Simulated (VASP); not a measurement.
# BeGa3 (P4/mmm) in VASP: notebook

BeGa3 is run at these levels: PBE; tasks: single point, relaxation of cell and atoms.

Everything below comes from runs of VASP 6.6.1. Logs are shortened: lines on timing, memory, paths and dates and some standing lists are left out, and cuts for length are marked.

## Step 1: The cell of the first run

The structure is tetragonal, space group P4/mmm (No. 123). The conventional cell has a = 4.150 Å, b = 4.150 Å, c = 3.676 Å, α = 90.00°, β = 90.00°, γ = 90.00°. Within 3.7 Å of Be (site symmetry 4/mmm) lie 12 Ga at 2.77 to 2.93 Å and 2 Be at 3.68 Å. Within 3.7 Å of Ga (site symmetry mmm) lie 4 Be at 2.77 Å and 10 Ga at 2.77 to 3.68 Å. Ga (site symmetry 4/mmm) has 10 Ga at 2.77 to 3.68 Å and 4 Be at 2.93 Å within 3.7 Å.

## Step 2: Single point, PBE

The input, INCAR:

```
PREC     = Accurate       # precision mode
ENCUT    = 520            # plane-wave cutoff, eV
EDIFF    = 1E-7           # SCF threshold, eV
ISMEAR   = 0              # smearing method
SIGMA    = 0.1            # smearing width, eV
LREAL    = False          # projectors in reciprocal space
LASPH    = True           # aspherical terms in the spheres
NELM     = 80             # most SCF steps
ALGO     = Normal         # electronic algorithm
ISIF     = 2              # what is computed and relaxed
LWAVE    = False          # write WAVECAR
LCHARG   = True           # write CHGCAR
GGA      = PE             # functional
LELF     = True           # ELF
LVHAR    = True         
NBANDS   = 28             # bands
```

The input, KPOINTS:

```
regular mesh
0
Gamma
  4 4 4
```

The input, POSCAR:

```
BeGa3
1.0
    4.1501658730      0.0000000000      0.0000000000
    0.0000000000      4.1501658730      0.0000000000
    0.0000000000      0.0000000000      3.6757811746
Be Ga
1 3
Direct
    0.0000000000      0.0000000000      0.0000000000
    0.0000000000      0.5000000000      0.5000000000
    0.5000000000      0.0000000000      0.5000000000
    0.5000000000      0.5000000000      0.0000000000
```

Potentials or basis: VASP PAW PBE potentials, release 64 (Be, Ga_d).

The run is started by

```bash
$ cat potpaw_PBE.64/Be/POTCAR potpaw_PBE.64/Ga_d/POTCAR > POTCAR
$ mpirun -np 1 vasp_std > vasp.out
```

OUTCAR:

```text
PREC = Accurate
   ENCUT = 520
   EDIFF = 1E-7
   ISMEAR = 0
   LREAL = False
   LASPH = True
   NELM = 80
   ISIF = 2
   GGA = PE

 ion  position               nearest neighbor table
   1  0.000  0.000  0.000-
   2  0.000  0.500  0.500-   4 2.77   4 2.77   4 2.77   4 2.77
   3  0.500  0.000  0.500-   4 2.77   4 2.77   4 2.77   4 2.77
   4  0.500  0.500  0.000-   2 2.77   3 2.77   2 2.77   3 2.77   3 2.77   3 2.77   2 2.77   2 2.77

  LATTYP: Found a simple tetragonal cell.
 ALAT       =     4.1501658730
 C/A-ratio  =     0.8856950028

  Lattice vectors:

 A1 = (   4.1501658730,   0.0000000000,   0.0000000000)
 A2 = (   0.0000000000,   4.1501658730,   0.0000000000)
 A3 = (   0.0000000000,   0.0000000000,   3.6757811746)

Analysis of symmetry for initial positions (statically):
=====================================================================
 Subroutine PRICEL returns:
 Original cell was already a primitive cell.

 Routine SETGRP: Setting up the symmetry group for a
 simple tetragonal supercell.

 Subroutine GETGRP returns: Found 16 space group operations
 (whereof 16 operations were pure point group operations)
 out of a pool of 16 trial point group operations.

The static configuration has the point symmetry D_4h.

Analysis of symmetry for dynamics (positions and initial velocities):
=====================================================================
 Subroutine PRICEL returns:
 Original cell was already a primitive cell.

 Routine SETGRP: Setting up the symmetry group for a
 simple tetragonal supercell.

 Subroutine GETGRP returns: Found 16 space group operations
 (whereof 16 operations were pure point group operations)
 out of a pool of 16 trial point group operations.

The dynamic configuration has the point symmetry D_4h.

 Subroutine INISYM returns: Found 16 space group operations
 (whereof 16 operations are pure point group operations),
 and found     1 'primitive' translations

----------------------------------------------------------------------------------------

                                     Primitive cell

  volume of cell :      63.3112

  direct lattice vectors                    reciprocal lattice vectors
     4.150165873  0.000000000  0.000000000     0.240954225  0.000000000  0.000000000
     0.000000000  4.150165873  0.000000000     0.000000000  0.240954225  0.000000000
     0.000000000  0.000000000  3.675781175     0.000000000  0.000000000  0.272051015

  length of vectors
     4.150165873  4.150165873  3.675781175     0.240954225  0.240954225  0.272051015

  position of ions in fractional coordinates (direct lattice)
     0.000000000  0.000000000  0.000000000
     0.000000000  0.500000000  0.500000000
     0.500000000  0.000000000  0.500000000
     0.500000000  0.500000000  0.000000000

  ion indices of the primitive-cell ions
   primitive index   ion index
                 1           1
                 2           2
                 3           3
                 4           4

----------------------------------------------------------------------------------------

 KPOINTS: regular mesh

Automatic generation of k-mesh.
 Grid dimensions read from file:
 generate k-points for:    4    4    4

 Generating k-lattice:

  Cartesian coordinates                     Fractional coordinates (reciprocal lattice)
     0.060238556  0.000000000  0.000000000     0.250000000  0.000000000  0.000000000
     0.000000000  0.060238556  0.000000000     0.000000000  0.250000000  0.000000000
     0.000000000  0.000000000  0.068012754     0.000000000  0.000000000  0.250000000

  Length of vectors
     0.060238556  0.060238556  0.068012754

  Shift w.r.t. Gamma in fractional coordinates (k-lattice)
     0.000000000  0.000000000  0.000000000

 Subroutine IBZKPT returns following result:
 ===========================================

 Found     18 irreducible k-points:

 Following reciprocal coordinates:
            Coordinates               Weight
  0.000000  0.000000  0.000000      1.000000
  0.250000  0.000000  0.000000      4.000000
  0.500000  0.000000  0.000000      2.000000
  0.250000  0.250000  0.000000      4.000000
  0.500000  0.250000  0.000000      4.000000
  0.500000  0.500000  0.000000      1.000000
[... 10 lines left out ...]
  0.500000  0.250000  0.500000      4.000000
  0.500000  0.500000  0.500000      1.000000
   k-points           NKPTS =     18   k-points in BZ     NKDIM =     18   number of bands    NBANDS=     28
   number of dos      NEDOS =    301   number of ions     NIONS =      4
   total plane-waves  NPLWV =  28672
   dimension x,y,z NGX =    32 NGY =   32 NGZ =   28
   dimension x,y,z NGXF=    64 NGYF=   64 NGZF=   56
   ions per type =               1   3
   NGX,Y,Z   is equivalent  to a cutoff of  12.82, 12.82, 12.66 a.u.
   NGXF,Y,Z  is equivalent  to a cutoff of  25.64, 25.64, 25.33 a.u.
 SYSTEM =  unknown system
   PREC   = accura    normal or accurate (medium, high low for compatibility)
   ISTART =      0    job   : 0-new  1-cont  2-samecut
   ICHARG =      2    charge: 1-file 2-atom 10-const
   ISPIN  =      1    spin polarized calculation?
   LNONCOLLINEAR =      F non collinear calculations
   LSORBIT =      F    spin-orbit coupling
   LASPH  =      T    aspherical Exc in radial PAW
   ENCUT  =  520.0 eV  38.22 Ry    6.18 a.u.   7.72  7.72  6.83*2*pi/ulx,y,z
   NELM   =     80;   NELMIN=  2; NELMDL= -5     # of ELM steps
   EDIFF  = 0.1E-06   stopping-criterion for ELM
   LREAL  =      F    real-space projection
   EDIFFG = 0.1E-05   stopping-criterion for IOM
   NSW    =      0    number of steps for IOM
   IBRION =     -1    ionic relax: 0-MD 1-quasi-New 2-CG
   NFREE  =      0    steps in history (QN), initial steepest desc. (CG)
   ISIF   =      2    stress and relaxation
   ISYM   =      2    0-nonsym 1-usesym 2-fastsym
   POTIM  = 0.5000    time-step for ionic-motion
   TEBEG  =    0.0;   TEEND  =   0.0 temperature during run
   PSTRESS=    0.0 pullay stress
   NELECT =      41.0000    total number of electrons
   NUPDOWN=      -1.0000    fix difference up-down
   EMIN   =  10.00;   EMAX   =-10.00  energy-range for DOS
   EFERMI =   0.00;   METHOD = LEGACY
   ISMEAR =     0;   SIGMA  =   0.10  broadening in eV -4-tet -1-fermi 0-gaus
   EFERMI_NEDOS =   21; number of points for ismear=-14 and -15
   IALGO  =     38    algorithm
   IMIX   =      4    mixing-type and parameters
     AMIX     =   0.40;   BMIX     =  1.00
     AMIX_MAG =   1.60;   BMIX_MAG =  1.00
  volume/ion in A,a.u.               =      15.83       106.81
  Fermi-wavevector in a.u.,A,eV,Ry     =   1.416367  2.676546 27.294602  2.006097
  Thomas-Fermi vector in A             =   2.537709
   LORBIT       =      0    0 simple, 1 ext, 2 COOP (PROOUT), +10 PAW based schemes
   GGA     = PE    functional components
   LHFCALC =     F    Hartree Fock is set to
   AEXX    =    0.0000 exact exchange contribution
   IVDW    =     0    specifies the selected vdW correction
   LEPSILON=     F    determine dielectric tensor
   LRPA    =     F    only Hartree local field effects (RPA)
 non-spin polarized calculation
 Gauss-broadening in eV      SIGMA  =   0.10
  energy-cutoff  :      520.00
  volume of cell :       63.31
 maximum number of plane-waves:      1736
 NGX is ok and might be reduce to    32

 number of electron      40.9999970 magnetization

 Free energy of the ion-electron system (eV)
  ---------------------------------------------------
  ext. energy  EPLUGINS =         0.00000000
  ---------------------------------------------------
  free energy    TOTEN  =       -11.30025643 eV

  energy without entropy =      -11.28854144  energy(sigma->0) =      -11.29439894

 E-fermi :   6.1108     XC(G=0): -11.1054

 val. band max:        6.1105364772   @ k =   0.0000   0.0000   0.5000
 cond. band min:       6.1860143223   @ k =   0.5000   0.0000   0.2500
 fundamental gap:      0.0754778451
 Fermi energy:         6.1108409205

 k-point     1 :       0.0000    0.0000    0.0000
  band No.  band energies     occupation
      1      -9.1547      2.00000
      2      -9.1261      2.00000
      3      -9.1261      2.00000
      4      -9.0736      2.00000
      5      -8.9944      2.00000
      6      -8.9345      2.00000
[... 20 lines left out ...]
     27      13.1039      0.00000
     28      13.1039      0.00000

 k-point     2 :       0.2500    0.0000    0.0000
  band No.  band energies     occupation
      1      -9.1171      2.00000
      2      -9.1018      2.00000
      3      -9.0538      2.00000
      4      -9.0230      2.00000
      5      -8.9748      2.00000
      6      -8.8982      2.00000
[... 20 lines left out ...]
     27      12.7716      0.00000
     28      13.5764      0.00000

 k-point     3 :       0.5000    0.0000    0.0000
  band No.  band energies     occupation
      1      -9.1076      2.00000
      2      -9.0328      2.00000
      3      -8.9512      2.00000
      4      -8.9241      2.00000
      5      -8.8992      2.00000
      6      -8.8453      2.00000
[... 20 lines left out ...]
     27      14.1170      0.00000
     28      14.3517      0.00000

 k-point     4 :       0.2500    0.2500    0.0000
  band No.  band energies     occupation
      1      -9.0613      2.00000
      2      -9.0568      2.00000
      3      -9.0287      2.00000
      4      -8.9868      2.00000
      5      -8.9452      2.00000
      6      -8.8744      2.00000
[... 392 lines left out ...]
     27      12.0449      0.00000
     28      13.8872      0.00000

 k-point    17 :       0.5000    0.2500    0.5000
  band No.  band energies     occupation
      1      -9.0426      2.00000
      2      -9.0257      2.00000
      3      -9.0097      2.00000
      4      -8.9830      2.00000
      5      -8.9449      2.00000
      6      -8.8816      2.00000
[... 20 lines left out ...]
     27      12.9576      0.00000
     28      15.8458      0.00000

 k-point    18 :       0.5000    0.5000    0.5000
  band No.  band energies     occupation
      1      -9.0684      2.00000
      2      -9.0684      2.00000
      3      -9.0219      2.00000
      4      -9.0145      2.00000
      5      -8.9910      2.00000
      6      -8.8945      2.00000
[... 20 lines left out ...]
     27      16.4090      0.00000
     28      16.8056      0.00000

------------------------ aborting loop because EDIFF is reached ----------------------------------------

  FORCE on cell =-STRESS in cart. coord.  units (eV):
  Direction    XX          YY          ZZ          XY          YZ          ZX
  --------------------------------------------------------------------------------------
  -------------------------------------------------------------------------------------
  Total        0.0706178      0.0706178      0.1277282      0.0000000      0.0000000      0.0000000
  in kB        1.7870800      1.7870800      3.2323390      0.0000000      0.0000000      0.0000000
  external PRESSURE =       2.2688330 kB  Pullay stress =       0.0000000 kB

 VOLUME and BASIS-vectors are now :
 -----------------------------------------------------------------------------
  energy-cutoff  :      520.00
  volume of cell :       63.31
      direct lattice vectors                 reciprocal lattice vectors
     4.150165873  0.000000000  0.000000000     0.240954225  0.000000000  0.000000000
     0.000000000  4.150165873  0.000000000     0.000000000  0.240954225  0.000000000
     0.000000000  0.000000000  3.675781175     0.000000000  0.000000000  0.272051015

 POSITION                                       TOTAL-FORCE (eV/Angst)
 -----------------------------------------------------------------------------------
      0.00000      0.00000      0.00000         0.000000      0.000000      0.000000
      0.00000      2.07508      1.83789         0.000000      0.000000      0.000000
      2.07508      0.00000      1.83789         0.000000      0.000000      0.000000
      2.07508      2.07508      0.00000         0.000000      0.000000      0.000000
 -----------------------------------------------------------------------------------
    total drift:                                0.000000     -0.000000     -0.000000

  FREE ENERGIE OF THE ION-ELECTRON SYSTEM (eV)
  ---------------------------------------------------
  free  energy   TOTEN  =       -11.3002564349 eV

  energy  without entropy=      -11.2885414378  energy(sigma->0) =      -11.29439894
```

It took 14 s on 1 thread of Intel Xeon 6975P-C (Granite Rapids), shared host; peak memory 0.18 GiB.

What came out:

```yaml
Free_energy: -11.3003 eV
Pressure: 0.2 GPa
Band_gap_on_the_k_mesh: zero (an odd number of electrons rules out a gap without spin polarisation)
```

Stress tensor (GPa, compression positive):
```
0.18 0.00 0.00
0.00 0.18 0.00
0.00 0.00 0.32
```

Caveat: the k points lie up to 0.43 Å⁻¹ apart, too coarse for converged energies and pressures of a metal.

## Step 3: Single point, PBE

This run uses another cell than the first one, of 15.89 Å³/atom.

The input, INCAR:

```
  PREC = Accurate
  ENCUT = 520
  EDIFF = 1E-6
  ISMEAR = 0
  SIGMA = 0.1
  LREAL = F
  LASPH = T
  NELM = 80
  ALGO = Normal
  ISIF = 2
  LWAVE = F
  LCHARG = F
  GGA = PE
  NBANDS = 28
```

The input, KPOINTS:

```
regular mesh
0
Gamma
  4 4 6
```

The input, POSCAR:

```
BeGa3
1.0
    4.1295794712      0.0000000000      0.0000000000
    0.0000000000      4.1295794712      0.0000000000
    0.0000000000      0.0000000000      3.7278888159
Be Ga
1 3
Direct
    0.0000000000      0.0000000000      0.0000000000
    0.0000000000      0.5000000000      0.5000000000
    0.5000000000      0.0000000000      0.5000000000
    0.5000000000      0.5000000000      0.0000000000
```

Potentials or basis: VASP PAW PBE potentials, release 64 (Be, Ga_d).

The run is started by

```bash
$ cat potpaw_PBE.64/Be/POTCAR potpaw_PBE.64/Ga_d/POTCAR > POTCAR
$ mpirun -np 1 vasp_std > vasp.out
```

It took 13 s on 1 thread of Intel Xeon 6975P-C (Granite Rapids), shared host; peak memory 0.18 GiB.

It converged, with:

```
Free energy            : -11.4190 eV
Pressure               : 0.2 GPa
Band gap on the k mesh : zero (an odd number of electrons rules out a gap without spin polarisation)
```

Stress tensor (GPa, compression positive):
```
0.22 0.00 0.00
0.00 0.22 0.00
0.00 0.00 0.15
```

Levels at points of the mesh, in eV from the Fermi level:
```
           k point  band 18  band 19  band 20  band 21  band 22  band 23
(0.00, 0.00, 0.00)    -2.99    -2.42    -1.47    -1.41     1.16     4.48
(0.50, 0.00, 0.00)    -0.79    -0.65    -0.38     0.77     0.81     1.08
(0.50, 0.50, 0.00)    -7.17    -5.34     3.14     3.20     3.40     3.40
(0.00, 0.00, 0.50)    -0.82    -0.12    -0.12     0.13     0.13     1.01
(0.50, 0.00, 0.50)    -6.57    -5.03     2.12     2.19     2.26     2.27
(0.50, 0.50, 0.50)    -4.73    -4.61    -4.03    -4.03    -3.88    -1.56
```

Caveat: the k points lie up to 0.38 Å⁻¹ apart, too coarse for converged energies and pressures of a metal.

## Step 4: Relaxation of cell and atoms, PBE

The input, INCAR:

```
SYSTEM = BeGa3
ALGO = Normal
EDIFF = 1E-7
EDIFFG = -0.04
ENCUT = 600
GGA = PE
IBRION = 2
ISIF = 3
ISMEAR = 0
LASPH = .True.
LCHARG = .False.
LREAL = .False.
LWAVE = .False.
NELM = 100
NSW = 90
PREC = Accurate
SIGMA = 0.1
```

The input, KPOINTS:

```
k-points
0
Gamma
  4 4 6
  0 0 0
```

The input, POSCAR:

```
BeGa3
1.0
    4.1501658730      0.0000000000      0.0000000000
    0.0000000000      4.1501658730      0.0000000000
    0.0000000000      0.0000000000      3.6757811746
Be Ga
1 3
Direct
    0.0000000000      0.0000000000      0.0000000000
    0.0000000000      0.5000000000      0.5000000000
    0.5000000000      0.0000000000      0.5000000000
    0.5000000000      0.5000000000      0.0000000000
```

The run is started by

```bash
$ cat potpaw_PBE.64/Be/POTCAR potpaw_PBE.64/Ga_d/POTCAR > POTCAR
$ mpirun -np 1 vasp_std > vasp.out
```

Run time: 28 s. Hardware: 1 thread of Intel Xeon 6975P-C (Granite Rapids), shared host; peak memory 0.21 GiB.

Results (log left out):

```
Free energy                           : -11.4150 eV
Relaxed volume                        : 15.94 Å³/atom
Relaxed cell                          : a = 4.156 Å, b = 4.156 Å, c = 3.691 Å, α = 90.00°, β = 90.00°, γ = 90.00°
Space group after relaxing (to 0.1 Å) : P4/mmm (No. 123)
Energy gained by relaxing             : 0.3 meV/atom
Ionic steps                           : 2
Pressure after relaxing               : -0.1 GPa
Band gap on the k mesh                : zero (an odd number of electrons rules out a gap without spin polarisation)
```

Stress tensor (GPa, compression positive):
```
-0.31  0.00  0.00
 0.00 -0.31  0.00
 0.00  0.00  0.39
```

The path:
```csv
step,energy change (eV),largest force (eV/Å),pressure (GPa),volume (Å³)
1,0.0000,0.0000,0.50,63.31
2,-0.0011,0.0000,-0.07,63.76
```

Final structure:
```cif
data_structure
_symmetry_space_group_name_H-M 'P 1'
_symmetry_Int_Tables_number 1
_cell_length_a 4.1562
_cell_length_b 4.1562
_cell_length_c 3.6913
_cell_angle_alpha 90.000
_cell_angle_beta 90.000
_cell_angle_gamma 90.000
_cell_volume 63.76
loop_
_atom_site_label
_atom_site_type_symbol
_atom_site_fract_x
_atom_site_fract_y
_atom_site_fract_z
_atom_site_occupancy
Be1 Be 0.00000 0.00000 0.00000 1
Ga1 Ga 0.00000 0.50000 0.50000 1
Ga2 Ga 0.50000 0.00000 0.50000 1
Ga3 Ga 0.50000 0.50000 0.00000 1
```

Levels at points of the mesh, in eV from the Fermi level:
| k point | band 17 | band 18 | band 19 | band 20 | band 21 | band 22 | band 23 | band 24 |
| --- | --- | --- | --- | --- | --- | --- | --- | --- |
| (0.00, 0.00, 0.00) | -3.01 | -3.01 | -2.51 | -1.43 | -1.23 | 1.41 | 4.35 | 4.35 |
| (0.50, 0.00, 0.00) | -8.57 | -0.84 | -0.71 | -0.43 | 0.68 | 1.03 | 1.27 | 2.82 |
| (0.50, 0.50, 0.00) | -7.17 | -7.17 | -5.33 | 3.30 | 3.38 | 3.58 | 3.58 | 4.36 |
| (0.00, 0.00, 0.50) | -8.12 | -0.85 | -0.08 | -0.08 | 0.17 | 0.17 | 0.99 | 1.21 |
| (0.50, 0.00, 0.50) | -6.61 | -6.47 | -4.95 | 2.07 | 2.20 | 2.21 | 2.28 | 2.29 |
| (0.50, 0.50, 0.50) | -4.67 | -4.67 | -4.54 | -3.98 | -3.98 | -3.81 | -1.51 | 8.83 |

Caveat: the k points lie up to 0.38 Å⁻¹ apart in the final cell, too coarse for converged energies and pressures of a metal.

## Step 5: The runs side by side

| task | cell | k mesh | cutoff (eV) | gap on the mesh (eV) | pressure (GPa) |
| --- | --- | --- | --- | --- | --- |
| single point | a = 4.150, b = 4.150, c = 3.676 Å, 4 atoms | 4 × 4 × 4 | 520 | none | 0.2 |
| single point | a = 4.130, b = 4.130, c = 3.728 Å, 4 atoms | 4 × 4 × 6 | 520 | none | 0.2 |
| relaxation of cell and atoms | relaxed from a = 4.150, b = 4.150, c = 3.676 Å, 4 atoms | 4 × 4 × 6 | 600 | none | -0.1 |

Alike in all rows: level PBE; potentials or basis VASP PAW PBE potentials, release 64 (Be, Ga_d); no spin polarisation; smearing gaussian 0.1 eV.

Caveats: all runs use coarse meshes.

Total energies depend on the potentials used, so only differences within one code and one set of settings carry meaning.

The gap in the log of VASP goes by the Fermi energy; the results here count the filled bands.